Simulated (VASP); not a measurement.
Set up this calculation in VASP 6.6.1, as the native input.

```
Task                   : single point
Functional             : PBE
Potentials or basis    : VASP PAW PBE potentials, release 64 (C)
Cutoff                 : 600 eV
k mesh                 : 9 × 9 × 9
Occupations            : gaussian, width 0.02 eV
Spin                   : no spin polarisation
Dipole correction      : no
Further INCAR settings : ALGO = Normal; EDIFF = 1e-06; NBANDS = 11
```

The structure of C lies in POSCAR:

```
C
1.0
   -0.0190485653      1.7846124615      1.7846124615
    1.7846124615     -0.0190485653      1.7846124615
    1.7846124615      1.7846124615     -0.0190485653
C
2
Direct
   -0.0001100501     -0.0001100501     -0.0001100501
    0.2501100501      0.2501100501      0.2501100501
```

This cell differs from its parent crystal: strained cell.

These files were run (other wordings do the same):

INCAR

```
SYSTEM = C
PREC = Accurate
ENCUT = 600
EDIFF = 1E-6
ISMEAR = 0
SIGMA = 0.02
LREAL = .FALSE.
LASPH = .TRUE.
NELM = 120
ALGO = Normal
ISIF = 2
LWAVE = .FALSE.
LCHARG = .FALSE.
GGA = PE
NBANDS = 11
GGA_COMPAT = .FALSE.
```

KPOINTS

```
regular mesh
0
G
  9 9 9
  0 0 0
```

Potentials or basis: VASP PAW PBE potentials, release 64 (C).

The run is started by

```console
$ cat potpaw_PBE.64/C/POTCAR > POTCAR
$ mpirun -np 1 vasp_std > vasp.out
```

It gave:

The pressure is -5.8 GPa, the largest force is 0.005 eV/Å and the band gap on the k mesh is 4.09 eV (least direct gap 5.38 eV).

Caveat: the cell differs from its parent crystal (strained cell); the cell stands under tension.

It took 8.9 s on 1 thread of Intel Xeon 8481C, on a shared host, peak memory 0.12 GiB.
